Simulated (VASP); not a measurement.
A run of VASP 6.6.1:

The input POSCAR:

```
Cu2O
1.0
    4.2600000000      0.0000000000      0.0000000000
    0.0000000000      4.2600000000      0.0000000000
    0.0000000000      0.0000000000      4.2600000000
Cu O
4 2
Direct
    0.7500000000      0.2500000000      0.7500000000
    0.7500000000      0.7500000000      0.2500000000
    0.2500000000      0.7500000000      0.7500000000
    0.2500000000      0.2500000000      0.2500000000
    0.5000000000      0.5000000000      0.5000000000
    0.0000000000      0.0000000000      0.0000000000
```

Contents of INCAR.step1:

```
METAGGA = R2SCAN
ISMEAR = 0
SIGMA = 0.03
LWAVE = False
LCHARG = False
NSW = 80
PREC = Accurate
LASPH = True
LREAL = False
ALGO = Normal
EDIFF = 1E-7
NELM = 120
GGA_COMPAT = False
IBRION = 2
ISIF = 3
EDIFFG = -0.002
NELMIN = 4
ENCUT = 840
EFERMI = MIDGAP
LMIXTAU = True
KPAR = 8
POTIM = 0.5
```

File INCAR.step4:

```
METAGGA = R2SCAN
ISMEAR = 0
SIGMA = 0.03
LWAVE = False
LCHARG = False
PREC = Accurate
LASPH = True
LREAL = False
ALGO = Normal
EDIFF = 1E-7
NELM = 120
GGA_COMPAT = False
ISIF = 2
ENCUT = 840
EFERMI = MIDGAP
LMIXTAU = True
KPAR = 8
```

The input KPOINTS:

```
Automatic mesh
0
Gamma
  7 7 7
  0 0 0
```

Potentials or basis: VASP PAW PBE potentials, release 64 (Cu, O).

The run is started by

```console
$ cat potpaw_PBE.64/Cu/POTCAR potpaw_PBE.64/O/POTCAR > POTCAR
$ cp INCAR.step1 INCAR
$ cp POSCAR.step1 POSCAR
$ mpirun -np 8 vasp_std > vasp.out
$ cp CONTCAR POSCAR
$ mpirun -np 8 vasp_std > vasp.out
$ cp CONTCAR POSCAR
$ mpirun -np 8 vasp_std > vasp.out
$ cp CONTCAR POSCAR
$ cp INCAR.step4 INCAR
$ mpirun -np 8 vasp_std > vasp.out
```

Hardware: 8 MPI ranks on Intel(R) Xeon(R) 6975P-C (Granite Rapids), on a shared host.

**Question.** Estimate the wall time of this run.

**Answer.** Wall time 3.1 min on 8 MPI ranks on Intel(R) Xeon(R) 6975P-C (Granite Rapids), with other jobs on the host, peak memory 0.36 GiB a rank. Counts: k points 20, ion steps 5.
